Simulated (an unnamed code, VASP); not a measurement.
# Al2Co in VASP and in the unnamed code

```
Al Co
1.0
     0.00000    2.86792    2.86792
     2.86792    0.00000    2.86792
     2.86792    2.86792    0.00000
Al Co
2 1
Direct
  0.25000 0.25000 0.25000
  0.50000 0.50000 0.50000
  0.75000 0.75000 0.75000
```

Alike in both runs: task relaxation of cell and atoms; functional PBE; k mesh 14 × 14 × 14; occupations gaussian, width 0.1 eV; collinear spin.

|  | VASP | unnamed code |
| --- | --- | --- |
| version | VASP 6.6.1 | unnamed code |
| potentials or method | VASP PAW PBE potentials, release 64 (Al, Co) | scalar-relativistic, plane waves, PAW |
| plane-wave cutoff (eV) | 600 | 420 |
| valence electrons in the cell | 15 | 23 |

|  | VASP | unnamed code | unnamed code less VASP |
| --- | --- | --- | --- |
| gap on the k mesh at the Fermi level, each at its own relaxed structure (eV) | none | none | - |
| net moment per atom (μB) | 0.02 | 0.00 | -0.015 |
| size of the moment on the site where the two differ most (μB) | 0.04 | 0.00 | -0.044 |
| relaxed volume (Å³/atom) | 15.81 | 15.78 | -0.022 |
| relaxed length of the cell vector where the two differ most in proportion (Å) | 4.063 | 4.061 | -0.0019 |

Site moments also hang on the region over which each program counts them. A gap of «none» marks a metal or a gap that the smearing closes. VASP's potentials hold 15 valence electrons a cell and the unnamed code's 23, so a difference there can come from the potentials and not from the codes. The unnamed code's warnings: seeded moment not kept.

Time and hardware:

|  | VASP | unnamed code |
| --- | --- | --- |
| wall time | not given | 96 s |
| run on | 1 core | 1 thread |
| processor | Intel Xeon 6975P-C (Granite Rapids) | Arm Neoverse V2 |
| launch command | `mpirun -np 1 vasp_std > vasp.out` | `dft run input.yaml --threads 1 --pin off --max-ram 2560MiB --backend cpu --events-out ev --progress --plain --runs-dir out` |

Each run was timed once on a shared host, so it is rough. The unnamed code's time covers its whole relaxation, of 4 steps. The unnamed code was a development build.
